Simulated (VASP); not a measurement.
Runs of VASP 6.6.1 on SiC. The structure is that of space group F-43m (No. 216), or close to it. The cells are those of the table. 

```csv
task,cell,gap on the mesh (eV),pressure (GPa)
single point,"a = 3.087 Å, angles 60.0°, 2 atoms",1.36,(a)
relaxation of cell and atoms,"relaxed from a = 3.082 Å, angles 60.0°, 2 atoms",1.37,0.0
relaxation of cell and atoms,"relaxed to 5 GPa from a = 3.082 Å, angles 60.0°, 2 atoms",1.35,5.0
relaxation of cell and atoms,"relaxed to 2 GPa from a = 3.082 Å, angles 60.0°, 2 atoms",1.36,2.0
single point,"a = 3.074 Å, angles 60.0°, 2 atoms",1.35,4.8
relaxation of cell and atoms,"relaxed to -2 GPa from a = 3.082 Å, angles 60.0°, 2 atoms",1.38,-2.0
single point,"a = 3.107 Å, angles 60.0°, 2 atoms",1.38,-2.2
single point,"a = 3.097 Å, angles 60.0°, 2 atoms",1.37,-0.1
```

Alike in all rows: level PBE; potentials or basis VASP PAW PBE potentials, release 64 (Si, C); no spin polarisation; k mesh 8 × 8 × 8; cutoff (eV) 600; smearing fermi-dirac 0.02 eV.

Question: Estimate the missing entries.

Answer: (a) 1.8.

Caveats: the cell is relaxed towards a set pressure, so the run minimises the enthalpy, not the energy (at least some runs); the cell stands under pressure (at least some runs).

A k mesh can miss the band edges.

Wall time of the runs with 2 atoms in the input: PBE single point (4 runs), 5.5 to 10 s each; PBE cell relaxation (4 runs), 11 to 24 s each. They ran on one MPI rank of Intel Xeon 8481C. Launch command: `mpirun -np 1 vasp_std > vasp.out`. Each time covers all that its run computed. The hosts were shared with other jobs, which can slow a run.
